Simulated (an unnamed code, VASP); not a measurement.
# One calculation of ZnS2, two programs

INCAR

```
SYSTEM = ZnS2
PREC = Accurate
ENCUT = 600
EDIFF = 1E-7
ISMEAR = 0
SIGMA = 0.1
LREAL = .False.
LASPH = .True.
NELM = 100
ALGO = Normal
ISIF = 3
LWAVE = .False.
LCHARG = .False.
GGA = PE
IBRION = 2
NSW = 90
EDIFFG = -0.04
```

KPOINTS

```
regular mesh
0
Gamma
  4 4 4
  0 0 0
```

POSCAR

```
ZnS2
1.0
    5.4639073800      0.0000000000      0.0000000000
    0.0000000000      5.4639073800      0.0000000000
    0.0000000000      0.0000000000      4.1198698900
Zn S
2 4
Direct
    0.5000000000      0.5000000000      0.0000000000
    0.0000000000      0.0000000000      0.5000000000
    0.0000000000      0.5000000000      0.7484760600
    0.5000000000      0.0000000000      0.7484760600
    0.0000000000      0.5000000000      0.2515239400
    0.5000000000      0.0000000000      0.2515239400
```

Input for the unnamed code:

```yaml
crystal:
  lattice:
    - [5.46390738, 0.0, 0.0]
    - [0.0, 5.46390738, 0.0]
    - [0.0, 0.0, 4.11986989]
  atoms:
    - { symbol: Zn, position: [0.5, 0.5, 0.0] }
    - { symbol: Zn, position: [0.0, 0.0, 0.5] }
    - { symbol: S, position: [0.0, 0.5, 0.74847606] }
    - { symbol: S, position: [0.5, 0.0, 0.74847606] }
    - { symbol: S, position: [0.0, 0.5, 0.25152394] }
    - { symbol: S, position: [0.5, 0.0, 0.25152394] }
basis:
  ecutwfc: 420
kpoints:
  mp_grid: { grid: [4, 4, 4] }
hamiltonian:
  xc: pbe
scf:
  occupations: { method: gaussian, width: 0.1 }
  lower_state_search: "off"
output:
  forces: true
  stress: true
  eigenvalues: true
relax:
  adjacent_minimum: "off"
  f_tol: 0.04
  max_steps: 70
  cell: { stress_tol: 0.4 }
```

Alike in both runs: task relaxation of cell and atoms; functional PBE; k mesh 4 × 4 × 4; occupations gaussian, width 0.1 eV; no spin polarisation.

|  | VASP | unnamed code |
| --- | --- | --- |
| version | VASP 6.6.1 | unnamed code |
| potentials or method | VASP PAW PBE potentials, release 64 (Zn, S), cutoff 600 eV | scalar-relativistic, plane waves, PAW |
| valence electrons in the cell | 48 | 48 |

VASP gave:

| Quantity | Value |
| --- | --- |
| gap on the k mesh at the Fermi level, each at its own relaxed structure (eV) | none |
| relaxed volume (Å³/atom) | 18.29 |
| relaxed cell length with the largest relative difference (Å) | 4.981 |

Q: What did the unnamed code give for the same quantities?

A: gap on the k mesh at the Fermi level, each at its own relaxed structure (eV): none; relaxed volume (Å³/atom): 18.23; relaxed cell length with the largest relative difference (Å): 4.975.

A gap of «none» marks a metal or a gap that the smearing closes.

The k mesh is coarse, so the values compare programs but aren't converged.

Cost of the runs:

- unnamed code: 55 s of wall time on 1 thread of an Arm Neoverse V1, started by `dft run input.yaml --threads 1 --pin off --max-ram 2560MiB --backend cpu --events-out ev --progress --plain --runs-dir out`.

Each run was timed once on a host shared with other jobs, which can slow it. The unnamed code's time covers its whole relaxation, of 11 steps. The unnamed code was a development build.
